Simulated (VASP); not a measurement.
# In2Ga3As3 (P3m1) in VASP: further runs, part 2 of 2

VASP 6.6.1. The steps go on from the part before.

### 3 Single point, PBE

This run uses another cell than the first one, of 26.06 Å³/atom.

INCAR

```
ALGO     = Normal         # electronic algorithm
EDIFF    = 1E-6           # SCF threshold, eV
ENCUT    = 500            # plane-wave cutoff, eV
GGA      = PE             # functional
GGA_COMPAT= False        
ISIF     = 2              # what is computed and relaxed
ISMEAR   = 0              # smearing method
LASPH    = True           # aspherical terms in the spheres
LCHARG   = False          # write CHGCAR
LREAL    = False          # projectors in reciprocal space
LWAVE    = False          # write WAVECAR
NBANDS   = 50             # bands
NELM     = 120            # most SCF steps
PREC     = Accurate       # precision mode
SIGMA    = 0.1            # smearing width, eV
```

KPOINTS

```
k-points
0
Gamma
  6 6 1
```

POSCAR

```
In2Ga3As3
1.0
    4.0058351737      0.0000000000      0.0000000000
   -2.0029175869      3.4691550238      0.0000000000
    0.0000000000      0.0000000000     15.0026079339
In Ga As
2 3 3
Direct
    0.3333333333      0.6666666667      0.8778392404
    0.0000000000      0.0000000000      0.7206296084
    0.3333333333      0.6666666667      0.2576347429
    0.0000000000      0.0000000000      0.0236119597
    0.6666666667      0.3333333333      0.4793751561
    0.3333333333      0.6666666667      0.0903426306
    0.6666666667      0.3333333333      0.3132532732
    0.0000000000      0.0000000000      0.5363133887
```

Potentials or basis: VASP PAW PBE potentials, release 64 (In_d, Ga_d, As).

The run is started by

```
$ cat potpaw_PBE.64/In_d/POTCAR potpaw_PBE.64/Ga_d/POTCAR potpaw_PBE.64/As/POTCAR > POTCAR
$ mpirun -np 1 vasp_std > vasp.out
```

OUTCAR:

```text
EDIFF = 1E-6
   ENCUT = 500
   GGA = PE
   ISIF = 2
   ISMEAR = 0
   LASPH = True
   LREAL = False
   NELM = 120
   PREC = Accurate

 ion  position               nearest neighbor table
   1  0.333  0.667  0.878-   4 3.18   4 3.18   4 3.18   6 3.19   2 3.30   2 3.30   2 3.30
   2  0.000  0.000  0.721-   8 2.77   1 3.30   1 3.30   1 3.30
   3  0.333  0.667  0.258-   7 2.46   7 2.46   7 2.46   6 2.51
   4  0.000  0.000  0.024-   6 2.52   6 2.52   6 2.52   1 3.18   1 3.18   1 3.18
   5  0.667  0.333  0.479-   8 2.47   8 2.47   8 2.47   7 2.49
   6  0.333  0.667  0.090-   3 2.51   4 2.52   4 2.52   4 2.52   1 3.19
   7  0.667  0.333  0.313-   3 2.46   3 2.46   3 2.46   5 2.49
   8  0.000  0.000  0.536-   5 2.47   5 2.47   5 2.47   2 2.77

  LATTYP: Found a hexagonal cell.
 ALAT       =     4.0058351737
 C/A-ratio  =     3.7451885271

  Lattice vectors:

 A1 = (   4.0058351737,   0.0000000000,   0.0000000000)
 A2 = (  -2.0029175869,   3.4691550238,   0.0000000000)
 A3 = (   0.0000000000,   0.0000000000,  15.0026079339)

Analysis of symmetry for initial positions (statically):
=====================================================================
 Subroutine PRICEL returns:
 Original cell was already a primitive cell.

 Routine SETGRP: Setting up the symmetry group for a
 hexagonal supercell.

 Subroutine GETGRP returns: Found  6 space group operations
 (whereof  6 operations were pure point group operations)
 out of a pool of 24 trial point group operations.

The static configuration has the point symmetry C_3v.

Analysis of symmetry for dynamics (positions and initial velocities):
=====================================================================
 Subroutine PRICEL returns:
 Original cell was already a primitive cell.

 Routine SETGRP: Setting up the symmetry group for a
 hexagonal supercell.

 Subroutine GETGRP returns: Found  6 space group operations
 (whereof  6 operations were pure point group operations)
 out of a pool of 24 trial point group operations.

The dynamic configuration has the point symmetry C_3v.

 Subroutine INISYM returns: Found  6 space group operations
 (whereof  6 operations are pure point group operations),
 and found     1 'primitive' translations

----------------------------------------------------------------------------------------

                                     Primitive cell

  volume of cell :     208.4892

  direct lattice vectors                    reciprocal lattice vectors
     4.005835174  0.000000000  0.000000000     0.249635833  0.144127315  0.000000000
    -2.002917587  3.469155024  0.000000000     0.000000000  0.288254631  0.000000000
     0.000000000  0.000000000 15.002607934     0.000000000  0.000000000  0.066655078

  length of vectors
     4.005835174  4.005835174 15.002607934     0.288254631  0.288254631  0.066655078

  position of ions in fractional coordinates (direct lattice)
     0.333333333  0.666666667  0.877839240
[... 41 lines left out ...]
 ===========================================

 Found      7 irreducible k-points:

 Following reciprocal coordinates:
            Coordinates               Weight
  0.000000  0.000000  0.000000      1.000000
  0.166667  0.000000  0.000000      6.000000
  0.333333  0.000000  0.000000      6.000000
  0.500000 -0.000000  0.000000      3.000000
  0.166667  0.166667  0.000000      6.000000
  0.333333  0.166667  0.000000     12.000000
  0.333333  0.333333  0.000000      2.000000
   k-points           NKPTS =      7   k-points in BZ     NKDIM =      7   number of bands    NBANDS=     50
   number of dos      NEDOS =    301   number of ions     NIONS =      8
   total plane-waves  NPLWV = 100800
   dimension x,y,z NGX =    30 NGY =   30 NGZ =  112
   dimension x,y,z NGXF=    60 NGYF=   60 NGZF=  224
   ions per type =               2   3   3
   NGX,Y,Z   is equivalent  to a cutoff of  12.45, 12.45, 12.41 a.u.
   NGXF,Y,Z  is equivalent  to a cutoff of  24.90, 24.90, 24.82 a.u.
 SYSTEM =  unknown system
   PREC   = accura    normal or accurate (medium, high low for compatibility)
   ISTART =      0    job   : 0-new  1-cont  2-samecut
   ICHARG =      2    charge: 1-file 2-atom 10-const
   ISPIN  =      1    spin polarized calculation?
   LNONCOLLINEAR =      F non collinear calculations
   LSORBIT =      F    spin-orbit coupling
   LASPH  =      T    aspherical Exc in radial PAW
   ENCUT  =  500.0 eV  36.75 Ry    6.06 a.u.   7.30  7.30 27.35*2*pi/ulx,y,z
   NELM   =    120;   NELMIN=  2; NELMDL= -5     # of ELM steps
   EDIFF  = 0.1E-05   stopping-criterion for ELM
   LREAL  =      F    real-space projection
   EDIFFG = 0.1E-04   stopping-criterion for IOM
   NSW    =      0    number of steps for IOM
   IBRION =     -1    ionic relax: 0-MD 1-quasi-New 2-CG
   NFREE  =      0    steps in history (QN), initial steepest desc. (CG)
   ISIF   =      2    stress and relaxation
   ISYM   =      2    0-nonsym 1-usesym 2-fastsym
   POTIM  = 0.5000    time-step for ionic-motion
   TEBEG  =    0.0;   TEEND  =   0.0 temperature during run
   PSTRESS=    0.0 pullay stress
   NELECT =      80.0000    total number of electrons
   NUPDOWN=      -1.0000    fix difference up-down
   EMIN   =  10.00;   EMAX   =-10.00  energy-range for DOS
   EFERMI =   0.00;   METHOD = LEGACY
   ISMEAR =     0;   SIGMA  =   0.10  broadening in eV -4-tet -1-fermi 0-gaus
   EFERMI_NEDOS =   21; number of points for ismear=-14 and -15
   IALGO  =     38    algorithm
   IMIX   =      4    mixing-type and parameters
     AMIX     =   0.40;   BMIX     =  1.00
     AMIX_MAG =   1.60;   BMIX_MAG =  1.00
  volume/ion in A,a.u.               =      26.06       175.87
  Fermi-wavevector in a.u.,A,eV,Ry     =   1.189626  2.248066 19.255089  1.415209
  Thomas-Fermi vector in A             =   2.325729
   LORBIT       =      0    0 simple, 1 ext, 2 COOP (PROOUT), +10 PAW based schemes
   GGA     = PE    functional components
   LHFCALC =     F    Hartree Fock is set to
   AEXX    =    0.0000 exact exchange contribution
   IVDW    =     0    specifies the selected vdW correction
   LEPSILON=     F    determine dielectric tensor
   LRPA    =     F    only Hartree local field effects (RPA)
 non-spin polarized calculation
 Gauss-broadening in eV      SIGMA  =   0.10
  energy-cutoff  :      500.00
  volume of cell :      208.49
 maximum number of plane-waves:      5305
 NGX is ok and might be reduce to    30

 number of electron      79.9999959 magnetization

 Free energy of the ion-electron system (eV)
  ---------------------------------------------------
  ext. energy  EPLUGINS =         0.00000000
  ---------------------------------------------------
  free energy    TOTEN  =       -28.75809258 eV

  energy without entropy =      -28.73907527  energy(sigma->0) =      -28.74858392

 E-fermi :   4.0569     XC(G=0):  -9.2934

 val. band max:        3.9807416976   @ k =   0.1667   0.1667   0.0000
 cond. band min:       4.1237916894   @ k =   0.3333   0.1667   0.0000
 fundamental gap:      0.1430499918
 Fermi energy:         4.0569100684

 k-point     1 :       0.0000    0.0000    0.0000
  band No.  band energies     occupation
      1     -10.7548      2.00000
      2     -10.7443      2.00000
      3     -10.7443      2.00000
      4     -10.7253      2.00000
      5     -10.7193      2.00000
      6     -10.7193      2.00000
[... 360 lines left out ...]
     49       9.4820      0.00000
     50       9.7148      0.00000

------------------------ aborting loop because EDIFF is reached ----------------------------------------

  FORCE on cell =-STRESS in cart. coord.  units (eV):
  Direction    XX          YY          ZZ          XY          YZ          ZX
  --------------------------------------------------------------------------------------
  -------------------------------------------------------------------------------------
  Total        0.7887852      0.7887852      0.0337699     -0.0000000      0.0000000     -0.0000000
  in kB        6.0615790      6.0615790      0.2595117     -0.0000000      0.0000000     -0.0000000
  external PRESSURE =       4.1275566 kB  Pullay stress =       0.0000000 kB

 VOLUME and BASIS-vectors are now :
 -----------------------------------------------------------------------------
  energy-cutoff  :      500.00
  volume of cell :      208.49
      direct lattice vectors                 reciprocal lattice vectors
     4.005835174  0.000000000  0.000000000     0.249635833  0.144127315  0.000000000
    -2.002917587  3.469155024  0.000000000     0.000000000  0.288254631  0.000000000
     0.000000000  0.000000000 15.002607934     0.000000000  0.000000000  0.066655078

 POSITION                                       TOTAL-FORCE (eV/Angst)
 -----------------------------------------------------------------------------------
     -0.00000      2.31277     13.16988        -0.000000     -0.000000     -0.101731
      0.00000      0.00000     10.81132        -0.000000     -0.000000     -0.099469
     -0.00000      2.31277      3.86519         0.000000     -0.000000     -0.026766
      0.00000      0.00000      0.35424        -0.000000     -0.000000     -0.025919
      2.00292      1.15639      7.19188        -0.000000      0.000000     -0.153083
     -0.00000      2.31277      1.35538         0.000000     -0.000000      0.133074
      2.00292      1.15639      4.69962         0.000000      0.000000      0.143021
      0.00000      0.00000      8.04610         0.000000      0.000000      0.130873
 -----------------------------------------------------------------------------------
    total drift:                                0.000001      0.000000      0.000130

  FREE ENERGIE OF THE ION-ELECTRON SYSTEM (eV)
  ---------------------------------------------------
  free  energy   TOTEN  =       -28.7580925791 eV

  energy  without entropy=      -28.7390752658  energy(sigma->0) =      -28.74858392
```

It used 130 s of CPU time on 1 thread of Intel Xeon 8481C, on a shared host.

Results:

```yaml
Free_energy: -28.7581 eV
Pressure: 0.4 GPa
Largest_force: 0.153 eV/Å
Band_gap_on_the_k_mesh: zero (bands 40 and 41 overlap by 0.84 eV)
```

Forces in eV/Å, atoms in the order of the input:
```
In   0.000  0.000 -0.102
In   0.000  0.000 -0.099
Ga   0.000  0.000 -0.027
Ga   0.000  0.000 -0.026
Ga   0.000  0.000 -0.153
As   0.000  0.000  0.133
As   0.000  0.000  0.143
As   0.000  0.000  0.131
```

Levels at points of the mesh, in eV from the Fermi level:
| k point | band 37 | band 38 | band 39 | band 40 | band 41 | band 42 | band 43 | band 44 |
| --- | --- | --- | --- | --- | --- | --- | --- | --- |
| (0.00, 0.00, 0.00) | -0.48 | -0.15 | -0.10 | -0.10 | 1.17 | 1.37 | 2.26 | 3.77 |
| (0.50, 0.00, 0.00) | -1.83 | -1.75 | -1.35 | -1.08 | -0.17 | 1.32 | 1.87 | 2.02 |

Caveat: the k points lie up to 0.42 Å⁻¹ apart, too coarse for converged energies and pressures of a metal; spin-orbit coupling is left out, which moves the levels of the heavy elements.

The gap in the log of VASP goes by the Fermi energy; the results here count the filled bands.